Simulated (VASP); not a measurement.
# SiGe (P6_3/mmc) in VASP: further runs

SiGe is run at these levels: HSE06, PBE; tasks: single point.

Everything below comes from runs of VASP 6.6.1. Logs are shortened: lines on timing, memory, paths and dates and some standing lists are left out, and cuts for length are marked.

## (1) The cell of the first run

The structure is hexagonal, space group P6_3/mmc (No. 194). The conventional cell has a = 4.181 Å, b = 4.181 Å, c = 5.521 Å, α = 90.00°, β = 90.00°, γ = 120.00°. Within 3.2 Å of Ge (site symmetry -6m2) lie 5 Si at 2.41 to 2.76 Å. Si (site symmetry -6m2) has 5 Ge at 2.41 to 2.76 Å within 3.2 Å.

## (2) Single point, HSE06

POSCAR

```
SiGe
1.0
    4.1812584869      0.0000000000      0.0000000000
   -2.0906292435      3.6210760695      0.0000000000
    0.0000000000      0.0000000000      5.5207042643
Ge Si
2 2
Direct
    0.3333333333      0.6666666667      0.2500000000
    0.6666666667      0.3333333333      0.7500000000
    0.6666666667      0.3333333333      0.2500000000
    0.3333333333      0.6666666667      0.7500000000
```

INCAR.step1

```
  PREC = Accurate
  ENCUT = 520
  EDIFF = 1E-5
  ISMEAR = -1
  SIGMA = 0.02
  LREAL = F
  LASPH = T
  NELM = 100
  ALGO = Normal
  ISIF = 2
  LWAVE = T
  LCHARG = F
  GGA = PE
  NBANDS = 26
```

INCAR.step2

```
  PREC = Accurate
  ENCUT = 520
  EDIFF = 1E-6
  ISMEAR = -1
  SIGMA = 0.02
  LREAL = F
  LASPH = T
  NELM = 100
  ALGO = Normal
  ISIF = 2
  LWAVE = F
  LCHARG = F
  GGA = PE
  LHFCALC = T
  HFSCREEN = 0.2079
  PRECFOCK = Normal
  ISTART = 1
  NBANDS = 26
```

KPOINTS

```
Automatic mesh
0
Gamma
  6 6 2
```

Potentials or basis: VASP PAW PBE potentials, release 64 (Ge_d, Si).

The run is started by

```console
$ cat potpaw_PBE.64/Ge_d/POTCAR potpaw_PBE.64/Si/POTCAR > POTCAR
$ cp INCAR.step1 INCAR
$ mpirun -np 1 vasp_std > vasp.out
$ cp INCAR.step2 INCAR
$ mpirun -np 1 vasp_std > vasp.out
```

OUTCAR:

```text
PREC = Accurate
   ENCUT = 520
   EDIFF = 1E-6
   ISMEAR = -1
   LREAL = F
   LASPH = T
   NELM = 100
   ISIF = 2
   GGA = PE
   LHFCALC = T
   HFSCREEN = 0.2079
   PRECFOCK = Normal
   ISTART = 1

 ion  position               nearest neighbor table
   1  0.333  0.667  0.250-   3 2.41   3 2.41   3 2.41   4 2.76   4 2.76
   2  0.667  0.333  0.750-   4 2.41   4 2.41   4 2.41   3 2.76   3 2.76
   3  0.667  0.333  0.250-   1 2.41   1 2.41   1 2.41   2 2.76   2 2.76
   4  0.333  0.667  0.750-   2 2.41   2 2.41   2 2.41   1 2.76   1 2.76

  LATTYP: Found a hexagonal cell.
 ALAT       =     4.1812584869
 C/A-ratio  =     1.3203451261

  Lattice vectors:

 A1 = (   4.1812584869,   0.0000000000,   0.0000000000)
 A2 = (  -2.0906292435,   3.6210760695,   0.0000000000)
 A3 = (   0.0000000000,   0.0000000000,   5.5207042643)

Analysis of symmetry for initial positions (statically):
=====================================================================
 Subroutine PRICEL returns:
 Original cell was already a primitive cell.

 Routine SETGRP: Setting up the symmetry group for a
 hexagonal supercell.

 Subroutine GETGRP returns: Found 24 space group operations
 (whereof 12 operations were pure point group operations)
 out of a pool of 24 trial point group operations.

The static configuration has the point symmetry D_3d.
 The point group associated with its full space group is D_6h.

Analysis of symmetry for dynamics (positions and initial velocities):
=====================================================================
 Subroutine PRICEL returns:
 Original cell was already a primitive cell.

 Routine SETGRP: Setting up the symmetry group for a
 hexagonal supercell.

 Subroutine GETGRP returns: Found 24 space group operations
 (whereof 12 operations were pure point group operations)
 out of a pool of 24 trial point group operations.

The dynamic configuration has the point symmetry D_3d.
 The point group associated with its full space group is D_6h.

 Subroutine INISYM returns: Found 24 space group operations
 (whereof 12 operations are pure point group operations),
 and found     1 'primitive' translations

----------------------------------------------------------------------------------------

                                     Primitive cell

  volume of cell :      83.5871

  direct lattice vectors                    reciprocal lattice vectors
     4.181258487  0.000000000  0.000000000     0.239162444  0.138080502  0.000000000
    -2.090629244  3.621076069  0.000000000     0.000000000  0.276161003  0.000000000
     0.000000000  0.000000000  5.520704264     0.000000000  0.000000000  0.181136310

  length of vectors
     4.181258487  4.181258487  5.520704264     0.276161003  0.276161003  0.181136310

  position of ions in fractional coordinates (direct lattice)
     0.333333333  0.666666667  0.250000000
     0.666666667  0.333333333  0.750000000
     0.666666667  0.333333333  0.250000000
     0.333333333  0.666666667  0.750000000

  ion indices of the primitive-cell ions
   primitive index   ion index
                 1           1
                 2           2
                 3           3
                 4           4

----------------------------------------------------------------------------------------

 KPOINTS: Automatic mesh

Automatic generation of k-mesh.
 Grid dimensions read from file:
 generate k-points for:    6    6    2

 Generating k-lattice:

  Cartesian coordinates                     Fractional coordinates (reciprocal lattice)
     0.039860407  0.023013417  0.000000000     0.166666667 -0.000000000  0.000000000
     0.000000000  0.046026834  0.000000000     0.000000000  0.166666667  0.000000000
     0.000000000  0.000000000  0.090568155     0.000000000  0.000000000  0.500000000

  Length of vectors
     0.046026834  0.046026834  0.090568155

  Shift w.r.t. Gamma in fractional coordinates (k-lattice)
     0.000000000  0.000000000  0.000000000

 Subroutine IBZKPT returns following result:
 ===========================================

 Found     14 irreducible k-points:

 Following reciprocal coordinates:
            Coordinates               Weight
  0.000000  0.000000  0.000000      1.000000
  0.166667 -0.000000  0.000000      6.000000
  0.333333  0.000000  0.000000      6.000000
  0.500000 -0.000000  0.000000      3.000000
  0.166667  0.166667  0.000000      6.000000
  0.333333  0.166667  0.000000     12.000000
  0.333333  0.333333  0.000000      2.000000
  0.000000  0.000000  0.500000      1.000000
  0.166667 -0.000000  0.500000      6.000000
  0.333333  0.000000  0.500000      6.000000
  0.500000 -0.000000  0.500000      3.000000
  0.166667  0.166667  0.500000      6.000000
  0.333333  0.166667  0.500000     12.000000
  0.333333  0.333333  0.500000      2.000000
   k-points           NKPTS =     14   k-points in BZ     NKDIM =     72   number of bands    NBANDS=     26
   number of dos      NEDOS =    301   number of ions     NIONS =      4
   total plane-waves  NPLWV =  43008
   dimension x,y,z NGX =    32 NGY =   32 NGZ =   42
   dimension x,y,z NGXF=    64 NGYF=   64 NGZF=   84
   ions per type =               2   2
   NGX,Y,Z   is equivalent  to a cutoff of  12.72, 12.72, 12.65 a.u.
   NGXF,Y,Z  is equivalent  to a cutoff of  25.45, 25.45, 25.30 a.u.
 SYSTEM =  unknown system
   PREC   = accura    normal or accurate (medium, high low for compatibility)
   ISTART =      1    job   : 0-new  1-cont  2-samecut
   ICHARG =      0    charge: 1-file 2-atom 10-const
   ISPIN  =      1    spin polarized calculation?
   LNONCOLLINEAR =      F non collinear calculations
   LSORBIT =      F    spin-orbit coupling
   LASPH  =      T    aspherical Exc in radial PAW
   ENCUT  =  520.0 eV  38.22 Ry    6.18 a.u.   7.77  7.77 10.26*2*pi/ulx,y,z
   NELM   =    100;   NELMIN=  2; NELMDL=  0     # of ELM steps
   EDIFF  = 0.1E-05   stopping-criterion for ELM
   LREAL  =      F    real-space projection
   EDIFFG = 0.1E-04   stopping-criterion for IOM
   NSW    =      0    number of steps for IOM
   IBRION =     -1    ionic relax: 0-MD 1-quasi-New 2-CG
   NFREE  =      0    steps in history (QN), initial steepest desc. (CG)
   ISIF   =      2    stress and relaxation
   ISYM   =      3    0-nonsym 1-usesym 2-fastsym
   POTIM  = 0.5000    time-step for ionic-motion
   TEBEG  =    0.0;   TEEND  =   0.0 temperature during run
   PSTRESS=    0.0 pullay stress
   NELECT =      36.0000    total number of electrons
   NUPDOWN=      -1.0000    fix difference up-down
   EMIN   =  10.00;   EMAX   =-10.00  energy-range for DOS
   EFERMI =   0.00;   METHOD = LEGACY
   ISMEAR =    -1;   SIGMA  =   0.02  broadening in eV -4-tet -1-fermi 0-gaus
   EFERMI_NEDOS =   21; number of points for ismear=-14 and -15
   IALGO  =     38    algorithm
   IMIX   =      1    mixing-type and parameters
     AMIX     =   0.40;   BMIX     =  1.00
     AMIX_MAG =   1.60;   BMIX_MAG =  1.00
  volume/ion in A,a.u.               =      20.90       141.02
  Fermi-wavevector in a.u.,A,eV,Ry     =   1.236315  2.336297 20.796176  1.528476
  Thomas-Fermi vector in A             =   2.370929
   LORBIT       =      0    0 simple, 1 ext, 2 COOP (PROOUT), +10 PAW based schemes
   GGA     = PE    functional components
   LHFCALC =     T    Hartree Fock is set to
   PRECFOCK=normal    Normal, Fast or Accurate (Low or Medium for compatibility)
   ENCUT4O =  -1.0   cutoff for four orbital integrals eV
   NKREDX  =     1    reduce k-point grid by
   NKREDY  =     1    reduce k-point grid by
   NKREDZ  =     1    reduce k-point grid by
   AEXX    =    0.2500 exact exchange contribution
   HFSCREEN=    0.2079 screening length (either q_TF or 0.3 A-1)
   HFSCREENC=   0.2079 screening length for correlation (either q_TF or 0.3 A-1)
   ENCUTFOCK=  -1.0 apply spherical cutoff to Coloumb kernel
   IVDW    =     0    specifies the selected vdW correction
   LEPSILON=     F    determine dielectric tensor
   LRPA    =     F    only Hartree local field effects (RPA)
 non-spin polarized calculation
  energy-cutoff  :      520.00
  volume of cell :       83.59
 maximum number of plane-waves:      2268
 NGX is ok and might be reduce to    32
  NGX = 24; NGY = 24; NGZ = 32

 number of electron      36.0000006 magnetization

 Free energy of the ion-electron system (eV)
  ---------------------------------------------------
  ext. energy  EPLUGINS =         0.00000000
  ---------------------------------------------------
  free energy    TOTEN  =       -20.72040025 eV

  energy without entropy =      -20.71581998  energy(sigma->0) =      -20.71811012

 E-fermi :   5.7562     XC(G=0):  -8.1997

 val. band max:        5.5874901504   @ k =   0.1667  -0.0000   0.5000
 cond. band min:       5.7629147239   @ k =   0.3333   0.0000   0.5000
 fundamental gap:      0.1754245735
 Fermi energy:         5.7561522827

 k-point     1 :       0.0000    0.0000    0.0000
  band No.  band energies     occupation
      1     -22.3777      2.00000
      2     -22.3660      2.00000
      3     -22.3355      2.00000
      4     -22.3355      2.00000
      5     -22.3229      2.00000
      6     -22.3229      2.00000
[... 18 lines left out ...]
     25      11.5606      0.00000
     26      11.7013      0.00000

 k-point     2 :       0.1667   -0.0000    0.0000
  band No.  band energies     occupation
      1     -22.3764      2.00000
      2     -22.3659      2.00000
      3     -22.3361      2.00000
      4     -22.3354      2.00000
      5     -22.3238      2.00000
      6     -22.3225      2.00000
[... 18 lines left out ...]
     25      11.6088      0.00000
     26      11.7481      0.00000

 k-point     3 :       0.3333    0.0000    0.0000
  band No.  band energies     occupation
      1     -22.3735      2.00000
      2     -22.3662      2.00000
      3     -22.3373      2.00000
      4     -22.3352      2.00000
      5     -22.3257      2.00000
      6     -22.3217      2.00000
[... 282 lines left out ...]
 k-point    13 :       0.3333    0.1667    0.5000
  band No.  band energies     occupation
      1     -22.3690      2.00000
      2     -22.3690      2.00000
      3     -22.3304      2.00000
      4     -22.3304      2.00000
      5     -22.3300      2.00000
      6     -22.3300      2.00000
[... 18 lines left out ...]
     25      13.4887      0.00000
     26      13.4887      0.00000

 k-point    14 :       0.3333    0.3333    0.5000
  band No.  band energies     occupation
      1     -22.3686      2.00000
      2     -22.3686      2.00000
      3     -22.3305      2.00000
      4     -22.3305      2.00000
      5     -22.3298      2.00000
      6     -22.3298      2.00000
[... 18 lines left out ...]
     25      11.3535      0.00000
     26      11.3535      0.00000

------------------------ aborting loop because EDIFF is reached ----------------------------------------

  FORCE on cell =-STRESS in cart. coord.  units (eV):
  Direction    XX          YY          ZZ          XY          YZ          ZX
  --------------------------------------------------------------------------------------
  -------------------------------------------------------------------------------------
  Total        0.4471671      0.4471671      1.1099338     -0.0000000      0.0000000      0.0000000
  in kB        8.5711936      8.5711936     21.2749480     -0.0000000      0.0000000      0.0000000
  external PRESSURE =      12.8057784 kB  Pullay stress =       0.0000000 kB

 VOLUME and BASIS-vectors are now :
 -----------------------------------------------------------------------------
  energy-cutoff  :      520.00
  volume of cell :       83.59
      direct lattice vectors                 reciprocal lattice vectors
     4.181258487  0.000000000  0.000000000     0.239162444  0.138080502  0.000000000
    -2.090629244  3.621076069  0.000000000     0.000000000  0.276161003  0.000000000
     0.000000000  0.000000000  5.520704264     0.000000000  0.000000000  0.181136310

 POSITION                                       TOTAL-FORCE (eV/Angst)
 -----------------------------------------------------------------------------------
     -0.00000      2.41405      1.38018         0.000000     -0.000000      0.000000
      2.09063      1.20703      4.14053        -0.000000      0.000000     -0.000000
      2.09063      1.20703      1.38018        -0.000000      0.000000     -0.000000
     -0.00000      2.41405      4.14053        -0.000000     -0.000000     -0.000000
 -----------------------------------------------------------------------------------
    total drift:                               -0.000002      0.000000      0.000001

  FREE ENERGIE OF THE ION-ELECTRON SYSTEM (eV)
  ---------------------------------------------------
  free  energy   TOTEN  =       -20.7204002544 eV

  energy  without entropy=      -20.7158199761  energy(sigma->0) =      -20.71811012
```

Wall time 67 min (1 thread of Intel Xeon Platinum 8259CL at 2.50GHz (Skylake/Cascade Lake), shared host); peak memory 0.34 GiB.

What came out:

* Free energy: -20.7204 eV
* Pressure: 1.3 GPa
* Band gap on the k mesh: zero (bands 18 and 19 overlap by 2.61 eV)

Caveat: the k points lie up to 0.57 Å⁻¹ apart, too coarse for converged energies and pressures of a metal; the PAW data sets were made with another functional, which shifts forces and pressure a little.

(Continued in part 2 of 2.)
